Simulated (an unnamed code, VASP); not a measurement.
## Ge2Sb2O in VASP and in the unnamed code

File INCAR:

```
SYSTEM = Ge2Sb2O
PREC = Accurate ; ENCUT = 700
EDIFF = 1E-7 ; ISMEAR = 0
SIGMA = 0.1 ; LREAL = .FALSE.
LASPH = .TRUE. ; NELM = 120
ALGO = Normal ; ISIF = 3
LWAVE = .FALSE. ; LCHARG = .FALSE.
GGA = PE ; IBRION = 2
NSW = 90 ; EDIFFG = -0.04
GGA_COMPAT = .FALSE. ; NELMIN = 4
```

Contents of KPOINTS:

```
regular mesh
0
G
  6 6 2
  0 0 0
```

The input POSCAR:

```
Ge2Sb2O
1.0
    3.6728994600      0.0000000000      0.0000000000
   -1.8364497300      3.1808242400      0.0000000000
    0.0000000000      0.0000000000      9.3123244400
Ge Sb O
2 2 1
Direct
    0.3333333300      0.6666666700      0.0000000000
    0.6666666700      0.3333333300      0.0000000000
    0.0000000000      0.0000000000      0.7732694500
    0.0000000000      0.0000000000      0.2267305500
    0.0000000000      0.0000000000      0.0000000000
```

Input for the unnamed code:

```yaml
crystal:
  lattice:
    - [3.67289946, 0.0, 0.0]
    - [-1.83644973, 3.18082424, 0.0]
    - [0.0, 0.0, 9.31232444]
  atoms:
    - { symbol: Ge, position: [0.33333333, 0.66666667, 0.0] }
    - { symbol: Ge, position: [0.66666667, 0.33333333, 0.0] }
    - { symbol: Sb, position: [0.0, 0.0, 0.77326945] }
    - { symbol: Sb, position: [0.0, 0.0, 0.22673055] }
    - { symbol: O, position: [0.0, 0.0, 0.0] }
basis:
  ecutwfc: 420
kpoints:
  mp_grid: { grid: [6, 6, 2] }
hamiltonian:
  xc: pbe
scf:
  occupations: { method: gaussian, width: 0.1 }
  lower_state_search: "off"
output:
  forces: true
  stress: true
  eigenvalues: true
relax:
  adjacent_minimum: "off"
  f_tol: 0.04
  max_steps: 70
  cell: { stress_tol: 0.4 }
```

Alike in both runs: task relaxation of cell and atoms; functional PBE; k mesh 6 × 6 × 2; occupations gaussian, width 0.1 eV; no spin polarisation.

|  | VASP | unnamed code |
| --- | --- | --- |
| version | VASP 6.6.1 | unnamed code |
| potentials or method | VASP PAW PBE potentials, release 64 (Ge_d, Sb_d_GW, O) | scalar-relativistic, plane waves, PAW |
| plane-wave cutoff (eV) | 700 | 420 |
| valence electrons in the cell | 64 | 64 |

The unnamed code gave:

* gap on the k mesh at the Fermi level, each at its own relaxed structure (eV): none
* relaxed volume (Å³/atom): 27.60
* relaxed length of the cell vector where the two differ most in proportion (Å): 7.008

Task: Which values does VASP return?

Result: gap on the k mesh at the Fermi level, each at its own relaxed structure (eV): none; relaxed volume (Å³/atom): 33.18; relaxed length of the cell vector where the two differ most in proportion (Å): 8.677.

A gap of «none» marks a metal or a gap that the smearing closes. One of these differences is far larger than is usual between the two programs; its cause wasn't traced.

Neither program's run includes spin-orbit coupling. Noted on VASP's run: the volume moved by over 15 %.

Run times:

- unnamed code: 79 s of wall time on 1 thread of an Intel Xeon 6975P-C (Granite Rapids), started by `dft run input.yaml --threads 1 --pin off --max-ram 2560MiB --backend cpu --events-out ev --progress --plain --runs-dir out`.

Each run was timed once on a host shared with other jobs, which can slow it. The unnamed code's time covers its whole relaxation, of 25 steps. The unnamed code was a development build.
